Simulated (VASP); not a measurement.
# VH2 (Fm-3m) in VASP: relaxation of cell and atoms with LDA

Aim: the relaxation of cell and atoms of VH2 with LDA.

Program: VASP 6.6.1. These are calculated values, not measurements. Logs are shortened: lines on timing, memory, paths and dates and some standing lists are left out, and cuts for length are marked.

## (1) The cell of the first run

It takes space group Fm-3m (No. 225, cubic). Conventional cell: a = 4.210 Å, b = 4.210 Å, c = 4.210 Å, α = 90.00°, β = 90.00°, γ = 90.00°. V (site symmetry m-3m) has 8 H at 1.82 Å within 2.4 Å. H (site symmetry -43m) has 4 V at 1.82 Å and 6 H at 2.11 Å within 2.4 Å.

## (2) Relaxation of cell and atoms, LDA

The input, INCAR:

```
SYSTEM = VH2
PREC = Accurate
ENCUT = 500
EDIFF = 1E-7
ISMEAR = 0
SIGMA = 0.1
LREAL = .False.
LASPH = .True.
NELM = 120
ALGO = Normal
ISIF = 3
LWAVE = .False.
LCHARG = .False.
IBRION = 2
NSW = 70
EDIFFG = -0.005
GGA_COMPAT = .False.
NELMIN = 4
```

The input, KPOINTS:

```
regular mesh
0
Gamma
  16 16 16
  0 0 0
```

The input, POSCAR:

```
VH2
1.0
    0.0000000000      2.1050576317      2.1050576317
    2.1050576317      0.0000000000      2.1050576317
    2.1050576317      2.1050576317      0.0000000000
V H
1 2
Direct
    0.0000000000      0.0000000000      0.0000000000
    0.2500000000      0.2500000000      0.2500000000
    0.7500000000      0.7500000000      0.7500000000
```

Potentials or basis: VASP PAW LDA potentials, release 64 (V_sv, H).

Run with:

```sh
cat potpaw_LDA.64/V_sv/POTCAR potpaw_LDA.64/H/POTCAR > POTCAR
mpirun -np 1 vasp_std > vasp.out
```

OUTCAR:

```text
SYSTEM = VH2
   PREC = Accurate
   ENCUT = 500
   EDIFF = 1E-7
   ISMEAR = 0
   LREAL = .False.
   LASPH = .True.
   NELM = 120
   ISIF = 3
   IBRION = 2
   NSW = 70
   EDIFFG = -0.005
   NELMIN = 4

 ion  position               nearest neighbor table
   1  0.000  0.000  0.000-   2 1.82   3 1.82   3 1.82   3 1.82   3 1.82   2 1.82   2 1.82   2 1.82

   2  0.250  0.250  0.250-   1 1.82   1 1.82   1 1.82   1 1.82
   3  0.750  0.750  0.750-   1 1.82   1 1.82   1 1.82   1 1.82

  LATTYP: Found a face centered cubic cell.
 ALAT       =     4.2101152634

  Lattice vectors:

 A1 = (   0.0000000000,   2.1050576317,   2.1050576317)
 A2 = (   2.1050576317,   0.0000000000,   2.1050576317)
 A3 = (   2.1050576317,   2.1050576317,   0.0000000000)

Analysis of symmetry for initial positions (statically):
=====================================================================
 Subroutine PRICEL returns:
 Original cell was already a primitive cell.

 Routine SETGRP: Setting up the symmetry group for a
 face centered cubic supercell.

 Subroutine GETGRP returns: Found 48 space group operations
 (whereof 48 operations were pure point group operations)
 out of a pool of 48 trial point group operations.

The static configuration has the point symmetry O_h .

Analysis of symmetry for dynamics (positions and initial velocities):
=====================================================================
 Subroutine PRICEL returns:
 Original cell was already a primitive cell.

 Routine SETGRP: Setting up the symmetry group for a
 face centered cubic supercell.

 Subroutine GETGRP returns: Found 48 space group operations
 (whereof 48 operations were pure point group operations)
 out of a pool of 48 trial point group operations.

The dynamic configuration has the point symmetry O_h .

 Subroutine INISYM returns: Found 48 space group operations
 (whereof 48 operations are pure point group operations),
 and found     1 'primitive' translations

----------------------------------------------------------------------------------------

                                     Primitive cell

  volume of cell :      18.6561

  direct lattice vectors                    reciprocal lattice vectors
     0.000000000  2.105057632  2.105057632    -0.237523188  0.237523188  0.237523188
     2.105057632  0.000000000  2.105057632     0.237523188 -0.237523188  0.237523188
     2.105057632  2.105057632  0.000000000     0.237523188  0.237523188 -0.237523188

  length of vectors
     2.977001052  2.977001052  2.977001052     0.411402230  0.411402230  0.411402230

  position of ions in fractional coordinates (direct lattice)
     0.000000000  0.000000000  0.000000000
     0.250000000  0.250000000  0.250000000
     0.750000000  0.750000000  0.750000000

  ion indices of the primitive-cell ions
   primitive index   ion index
                 1           1
                 2           2
                 3           3

----------------------------------------------------------------------------------------

 KPOINTS: regular mesh

Automatic generation of k-mesh.
 Grid dimensions read from file:
 generate k-points for:   16   16   16

 Generating k-lattice:

  Cartesian coordinates                     Fractional coordinates (reciprocal lattice)
    -0.014845199  0.014845199  0.014845199     0.062500000  0.000000000  0.000000000
     0.014845199 -0.014845199  0.014845199     0.000000000  0.062500000  0.000000000
     0.014845199  0.014845199 -0.014845199     0.000000000  0.000000000  0.062500000

  Length of vectors
     0.025712639  0.025712639  0.025712639

  Shift w.r.t. Gamma in fractional coordinates (k-lattice)
     0.000000000  0.000000000  0.000000000

 Subroutine IBZKPT returns following result:
 ===========================================

 Found    145 irreducible k-points:

 Following reciprocal coordinates:
            Coordinates               Weight
  0.000000  0.000000  0.000000      1.000000
  0.062500  0.000000  0.000000      8.000000
  0.125000  0.000000  0.000000      8.000000
  0.187500  0.000000  0.000000      8.000000
  0.250000  0.000000  0.000000      8.000000
  0.312500  0.000000  0.000000      8.000000
[... 16 lines left out ...]
 -0.125000  0.062500  0.000000     24.000000
 -0.062500  0.062500  0.000000     12.000000
 [... further k-points ...]
   k-points           NKPTS =    145   k-points in BZ     NKDIM =    145   number of bands    NBANDS=     11
   number of dos      NEDOS =    301   number of ions     NIONS =      3
   total plane-waves  NPLWV =  13824
   dimension x,y,z NGX =    24 NGY =   24 NGZ =   24
   dimension x,y,z NGXF=    48 NGYF=   48 NGZF=   48
   ions per type =               1   2
   NGX,Y,Z   is equivalent  to a cutoff of  13.40, 13.40, 13.40 a.u.
   NGXF,Y,Z  is equivalent  to a cutoff of  26.80, 26.80, 26.80 a.u.
 SYSTEM =  VH2
   PREC   = accura    normal or accurate (medium, high low for compatibility)
   ISTART =      0    job   : 0-new  1-cont  2-samecut
   ICHARG =      2    charge: 1-file 2-atom 10-const
   ISPIN  =      1    spin polarized calculation?
   LNONCOLLINEAR =      F non collinear calculations
   LSORBIT =      F    spin-orbit coupling
   LASPH  =      T    aspherical Exc in radial PAW
   ENCUT  =  500.0 eV  36.75 Ry    6.06 a.u.   5.43  5.43  5.43*2*pi/ulx,y,z
   NELM   =    120;   NELMIN=  4; NELMDL= -5     # of ELM steps
   EDIFF  = 0.1E-06   stopping-criterion for ELM
   LREAL  =      F    real-space projection
   EDIFFG = -.5E-02   stopping-criterion for IOM
   NSW    =     70    number of steps for IOM
   IBRION =      2    ionic relax: 0-MD 1-quasi-New 2-CG
   NFREE  =      1    steps in history (QN), initial steepest desc. (CG)
   ISIF   =      3    stress and relaxation
   ISYM   =      2    0-nonsym 1-usesym 2-fastsym
   POTIM  = 0.5000    time-step for ionic-motion
   TEBEG  =    0.0;   TEEND  =   0.0 temperature during run
   PSTRESS=    0.0 pullay stress
   NELECT =      15.0000    total number of electrons
   NUPDOWN=      -1.0000    fix difference up-down
   EMIN   =  10.00;   EMAX   =-10.00  energy-range for DOS
   EFERMI =   0.00;   METHOD = LEGACY
   ISMEAR =     0;   SIGMA  =   0.10  broadening in eV -4-tet -1-fermi 0-gaus
   EFERMI_NEDOS =   21; number of points for ismear=-14 and -15
   IALGO  =     38    algorithm
   IMIX   =      4    mixing-type and parameters
     AMIX     =   0.40;   BMIX     =  1.00
     AMIX_MAG =   1.60;   BMIX_MAG =  1.00
  volume/ion in A,a.u.               =       6.22        41.97
  Fermi-wavevector in a.u.,A,eV,Ry     =   1.522292  2.876715 31.529768  2.317373
  Thomas-Fermi vector in A             =   2.630891
   LORBIT       =      0    0 simple, 1 ext, 2 COOP (PROOUT), +10 PAW based schemes
   GGA     = CA    functional components
   LHFCALC =     F    Hartree Fock is set to
   AEXX    =    0.0000 exact exchange contribution
   IVDW    =     0    specifies the selected vdW correction
   LEPSILON=     F    determine dielectric tensor
   LRPA    =     F    only Hartree local field effects (RPA)
 conjugate gradient relaxation of ions
 non-spin polarized calculation
 Gauss-broadening in eV      SIGMA  =   0.10
  energy-cutoff  :      500.00
  volume of cell :       18.66
 maximum number of plane-waves:       495
 NGX is ok and might be reduce to    24

--------------------------------------- Ionic step        1  -------------------------------------------

 number of electron      14.9999995 magnetization

 Free energy of the ion-electron system (eV)
  ---------------------------------------------------
  ext. energy  EPLUGINS =         0.00000000
  ---------------------------------------------------
  free energy    TOTEN  =       -17.85770599 eV

  energy without entropy =      -17.85081265  energy(sigma->0) =      -17.85425932

------------------------ aborting loop because EDIFF is reached ----------------------------------------

  FORCE on cell =-STRESS in cart. coord.  units (eV):
  Direction    XX          YY          ZZ          XY          YZ          ZX
  --------------------------------------------------------------------------------------
  -------------------------------------------------------------------------------------
  Total       -1.1404944     -1.1404944     -1.1404944      0.0000000     -0.0000000     -0.0000000
  in kB      -97.9448842    -97.9448842    -97.9448842      0.0000000     -0.0000000     -0.0000000
  external PRESSURE =     -97.9448842 kB  Pullay stress =       0.0000000 kB
[... 59 lines left out ...]
  energy  without entropy=      -17.8823662697  energy(sigma->0) =      -17.88552906

--------------------------------------- Ionic step        3  -------------------------------------------

 number of electron      15.0000002 magnetization

 Free energy of the ion-electron system (eV)
  ---------------------------------------------------
  ext. energy  EPLUGINS =         0.00000000
  ---------------------------------------------------
  free energy    TOTEN  =       -17.88873730 eV

  energy without entropy =      -17.88239331  energy(sigma->0) =      -17.88556530

 E-fermi :   8.9225     XC(G=0): -12.9130

 val. band max:        8.9160903786   @ k =   0.2500   0.2500   0.0000
 cond. band min:       8.9246168349   @ k =  -0.2500   0.2500   0.0625
 fundamental gap:      0.0085264563
 Fermi energy:         8.9224919265

 k-point     1 :       0.0000    0.0000    0.0000
  band No.  band energies     occupation
      1     -54.7999      2.00000
      2     -28.8644      2.00000
      3     -28.8644      2.00000
      4     -28.8644      2.00000
      5      -2.8636      2.00000
      6       7.8489      2.00000
      7       7.8489      2.00000
      8       7.8489      2.00000
      9       9.7613      0.00000
     10       9.7613      0.00000
     11      10.4093      0.00000
[... 309 lines left out ...]
 k-point    24 :      -0.0625    0.0625    0.0000
  band No.  band energies     occupation
      1     -54.7923      2.00000
      2     -28.9101      2.00000
      3     -28.8770      2.00000
      4     -28.8678      2.00000
      5      -2.5670      2.00000
      6       6.7333      2.00000
      7       7.9612      2.00000
      8       7.9702      2.00000
      9       9.6250      0.00000
     10       9.7672      0.00000
     11      11.6937      0.00000

 [... further k-points ...]

------------------------ aborting loop because EDIFF is reached ----------------------------------------

  FORCE on cell =-STRESS in cart. coord.  units (eV):
  Direction    XX          YY          ZZ          XY          YZ          ZX
  --------------------------------------------------------------------------------------
  -------------------------------------------------------------------------------------
  Total        0.0084776      0.0084776      0.0084776      0.0000000      0.0000000     -0.0000000
  in kB        0.7681993      0.7681993      0.7681993      0.0000000      0.0000000     -0.0000000
  external PRESSURE =       0.7681993 kB  Pullay stress =       0.0000000 kB
[... 18 lines left out ...]
  FREE ENERGIE OF THE ION-ELECTRON SYSTEM (eV)
  ---------------------------------------------------
  free  energy   TOTEN  =       -17.8887373009 eV

  energy  without entropy=      -17.8823933058  energy(sigma->0) =      -17.88556530

 reached required accuracy - stopping structural energy minimisation
```

It took 30 s on 1 thread of Intel Xeon 8481C, shared host; peak memory 0.16 GiB.

Results:

- Free energy: -17.8887 eV
- Relaxed volume: 5.89 Å³/atom
- Relaxed cell: a = 2.924 Å, b = 2.924 Å, c = 2.924 Å, α = 60.00°, β = 60.00°, γ = 60.00°
- Space group after relaxing (to 0.1 Å): Fm-3m (No. 225)
- Energy gained by relaxing: 10.3 meV/atom
- Ionic steps: 3
- Pressure after relaxing: 0.1 GPa
- Band gap on the k mesh: zero (an odd number of electrons rules out a gap without spin polarisation)

The path:
| step | energy change (eV) | largest force (eV/Å) | pressure (GPa) | volume (Å³) |
| --- | --- | --- | --- | --- |
| 1 | 0.0000 | 0.0000 | -9.79 | 18.66 |
| 2 | -0.0310 | 0.0000 | 0.38 | 17.65 |
| 3 | -0.0310 | 0.0000 | 0.08 | 17.68 |

Final structure:
```cif
data_structure
_symmetry_space_group_name_H-M 'P 1'
_symmetry_Int_Tables_number 1
_cell_length_a 2.9242
_cell_length_b 2.9242
_cell_length_c 2.9242
_cell_angle_alpha 60.000
_cell_angle_beta 60.000
_cell_angle_gamma 60.000
_cell_volume 17.68
loop_
_atom_site_label
_atom_site_type_symbol
_atom_site_fract_x
_atom_site_fract_y
_atom_site_fract_z
_atom_site_occupancy
V1 V 0.00000 0.00000 0.00000 1
H1 H 0.25000 0.25000 0.25000 1
H2 H 0.75000 0.75000 0.75000 1
```

Caveat: an odd number of electrons without spin polarisation forces a metal; a magnetic or distorted state may lie lower. LDA usually gives volumes a few per cent too small.
